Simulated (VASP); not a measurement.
Set up this calculation in VASP 6.6.1, as the native input.

| Item | Value |
| --- | --- |
| Task | single point |
| Functional | PBEsol |
| Potentials or basis | VASP PAW PBE potentials, release 64 (Si, Ni) |
| Cutoff | 520 eV |
| k mesh | 8 × 5 × 1 |
| Occupations | gaussian, width 0.1 eV |
| Spin | no spin polarisation |
| Dipole correction | yes |
| Further INCAR settings | ALGO = Normal; EDIFF = 1e-06; NBANDS = 70; ISYM = 0; NELMDL = -8 |

The structure of Si2Ni3 lies in POSCAR:

```
Si2Ni3
1.0
    3.8684636528      0.0000000000      0.0000000000
   -1.9342318264      5.9498321242      0.0000000000
    0.0000000000      0.0000000000     22.9986765919
Si Ni
6 9
Direct
    0.0203149590      0.0406299181      0.3695864832
    0.2967358607      0.5934717214      0.3896501012
    0.6788403689      0.3576807378      0.4899681910
    0.9498704147      0.9008263242      0.5098561141
    0.3516484248      0.7046118659      0.6060349904
    0.5956835473      0.1923104815      0.6285253544
    0.6585254098      0.3170508197      0.3796182922
    0.8495776640      0.6991553280      0.4297773371
    0.4877881148      0.9755762296      0.4398091461
    0.1259985656      0.2519971312      0.4498409551
    0.3131798838      0.6261405678      0.5023396827
    0.5095012098      0.0204658269      0.5440556381
    0.1419096753      0.2850255607      0.5627511114
    0.7664281134      0.5341176233      0.5833779758
    0.9676789281      0.9368346963      0.6147830408
```

One way to write it, as run:

INCAR

```
SYSTEM = Si2Ni3
  ALGO = Normal
  DIPOL = 0.5 0.5 0.500
  EDIFF = 1E-6
  ENCUT = 520
  GGA = PS
  GGA_COMPAT = .FALSE.
  IDIPOL = 3
  ISIF = 2
  ISMEAR = 0
  ISYM = 0
  LASPH = .TRUE.
  LCHARG = .FALSE.
  LDIPOL = .TRUE.
  LREAL = .FALSE.
  LWAVE = .FALSE.
  NBANDS = 70
  NELM = 120
  NELMDL = -8
  PREC = Accurate
  SIGMA = 0.1
```

KPOINTS

```
k-points
0
G
  8 5 1
  0 0 0
```

Potentials or basis: VASP PAW PBE potentials, release 64 (Si, Ni).

The run is started by

```bash
$ cat potpaw_PBE.64/Si/POTCAR potpaw_PBE.64/Ni/POTCAR > POTCAR
$ mpirun -np 1 vasp_std > vasp.out
```

Results of the run:

| Item | Value |
| --- | --- |
| Largest force | 0.947 eV/Å |
| Band gap on the k mesh | zero (bands 57 and 58 overlap by 0.77 eV) |

Caveat: the PAW data sets were made with another functional, which shifts forces and pressure a little.

Wall time 50 min on 1 thread of Intel(R) Xeon(R) Platinum 8488C (Sapphire Rapids), with other jobs on the host, peak memory 0.91 GiB.
